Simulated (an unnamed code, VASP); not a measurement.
**SiC in VASP and in the unnamed code**

The input POSCAR:

```
SiC
1.0
    4.3562899640      0.0000000000      0.0000000000
    0.0000000000     -4.3562899640      0.0000000000
    0.0000000000      0.0000000000     -4.3562899640
Si C
4 4
Direct
    0.0000000000      0.0000000000      0.0000000000
    0.5000000000      0.5000000000      0.0000000000
    0.5000000000      0.0000000000      0.5000000000
    0.0000000000      0.5000000000      0.5000000000
    0.7500000000      0.7500000000      0.7086804365
    0.2500000000      0.2500000000      0.7500000000
    0.2500000000      0.7500000000      0.2500000000
    0.7500000000      0.2500000000      0.2500000000
```

File INCAR.step1:

```
SYSTEM = SiC
PREC = Accurate ; ENCUT = 520
ISMEAR = 0 ; SIGMA = 0.05
LREAL = .False. ; LASPH = .True.
NELM = 60 ; NBANDS = 26
GGA = PE ; ALGO = Normal
EDIFF = 1E-4 ; LWAVE = .True.
LCHARG = .False.
```

INCAR.step2

```
SYSTEM = SiC
PREC = Accurate ; ENCUT = 520
EDIFF = 1E-6 ; ISMEAR = 0
SIGMA = 0.05 ; LREAL = .False.
LASPH = .True. ; NELM = 60
ALGO = Normal ; ISIF = 2
LWAVE = .False. ; LCHARG = .False.
METAGGA = R2SCAN ; LMIXTAU = .True.
NBANDS = 26 ; ISTART = 1
```

Contents of KPOINTS:

```
Automatic mesh
0
Gamma
  6 6 6
  0 0 0
```

Input for the unnamed code:

```yaml
crystal:
  lattice:
    - [4.356289964, 0.0, 0.0]
    - [0.0, -4.356289964, 0.0]
    - [0.0, 0.0, -4.356289964]
  atoms:
    - { symbol: Si, position: [0.0, 0.0, 0.0] }
    - { symbol: Si, position: [0.5, 0.5, 0.0] }
    - { symbol: Si, position: [0.5, 0.0, 0.5] }
    - { symbol: Si, position: [0.0, 0.5, 0.5] }
    - { symbol: C, position: [0.75, 0.75, 0.7086804365] }
    - { symbol: C, position: [0.25, 0.25, 0.75] }
    - { symbol: C, position: [0.25, 0.75, 0.25] }
    - { symbol: C, position: [0.75, 0.25, 0.25] }
basis:
  ecutwfc: 500
kpoints:
  mp_grid: { grid: [6, 6, 6] }
hamiltonian:
  xc: r2scan
scf:
  occupations: { method: gaussian, width: 0.05 }
output:
  forces: true
  stress: true
  eigenvalues: true
```

Alike in both runs: task single point; functional r2SCAN; k mesh 6 × 6 × 6; occupations gaussian, width 0.05 eV; no spin polarisation.

```csv
,VASP,unnamed code
version,VASP 6.6.1,unnamed code
potentials or method,"VASP PAW PBE potentials, release 64 (Si, C)","scalar-relativistic, plane waves, PAW"
plane-wave cutoff (eV),520,500
valence electrons in the cell,32,32
```

|  | VASP | unnamed code | unnamed code less VASP |
| --- | --- | --- | --- |
| gap on the k mesh at the Fermi level (eV) | 1.49 | 1.48 | -0.011 |
| least direct gap on the mesh (eV) | 1.49 | 1.48 | -0.011 |
| pressure (GPa) | 1.1 | 1.3 | +0.19 |
| traceless stress, the component that is largest in VASP (GPa) | 2.82 | 2.85 | +0.028 |
| rms of the force components (eV/Å) | 0.992 | 0.994 | +0.0015 |

VASP's potentials were made for PBE, not for r2SCAN. Atom by atom the forces differ by 0.003 eV/Å (rms over components). The functional is the same, so the differences come from potentials, cutoffs and numerics.

Cost of the runs:

- unnamed code: 24 s of wall time on 1 thread of an Intel Xeon Platinum 8259CL (Skylake/Cascade Lake), started by `dft run input.yaml --threads 1 --pin off --max-ram 2560MiB --backend cpu --events-out ev --progress --plain --runs-dir out`.

Each run was timed once on a shared host, so it is rough. A time includes anything else that the run computed. The unnamed code was a development build. These times show the scale of the cost.
